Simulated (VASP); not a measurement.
Here is a VASP 6.6.1 calculation.

INCAR

```
SYSTEM = TiCo
ALGO = Normal
EDIFF = 1E-8
ENCUT = 600
IBRION = 6
ISIF = 3
ISMEAR = -1
ISPIN = 2
LASPH = .TRUE.
LCHARG = .TRUE.
LMAXMIX = 4
LORBIT = 11
LREAL = .FALSE.
LWAVE = .FALSE.
MAGMOM = 2 1
NBANDS = 22
NELM = 150
NFREE = 2
NSW = 1
POTIM = 0.015
PREC = Accurate
SIGMA = 0.05
```

KPOINTS

```
k-points
0
G
  7 7 7
  0 0 0
```

Contents of POSCAR:

```
TiCo
1.0
    2.9861109900      0.0000000000      0.0000000000
    0.0000000000      2.9861109900      0.0000000000
    0.0000000000      0.0000000000      2.9861109900
Co Ti
1 1
Direct
    0.5000000000      0.5000000000      0.5000000000
    0.0000000000      0.0000000000      0.0000000000
```

Potentials or basis: VASP PAW LDA potentials, release 64 (Co, Ti_sv).

The run is started by

```console
$ cat potpaw_LDA.64/Co/POTCAR potpaw_LDA.64/Ti_sv/POTCAR > POTCAR
$ mpirun -np 1 vasp_std > vasp.out
```

(1) Predict the elastic constants C11, C12, C44.

(2) Predict the Voigt bulk modulus.

(3) Predict the net moment.

(4) Estimate the highest phonon frequency at Γ.

## Answers

(1) 216, 102, 45 GPa.

(2) 140 GPa.

(3) 0.63 μB per cell.

(4) 193 cm⁻¹.

Note on the elastic constants: the cell is under a tension of 14.4 GPa (a pressure of −14.4 GPa), the mean of the first three numbers on the first "in kB" line of OUTCAR. With IBRION = 6, VASP's tables follow a convention in which the nine constants of the upper-left block (C11, C12, …, C33) lack the cell's pressure, while stability, moduli and sound speeds follow from the slopes of stress against strain, which include it. So 14.4 GPa was taken from those nine, and the others, such as C44, are unchanged. That makes C11 216 GPa in place of 230, and the Voigt bulk modulus 140 GPa in place of 154.

Caveat: the cell is under stress, which shifts elastic constants.

Timing: the LDA elastic-constant run behind this (2 atoms in its input) needed 18 min on one MPI rank of Intel Xeon 8259CL. The host was shared with other jobs, which can slow a run.
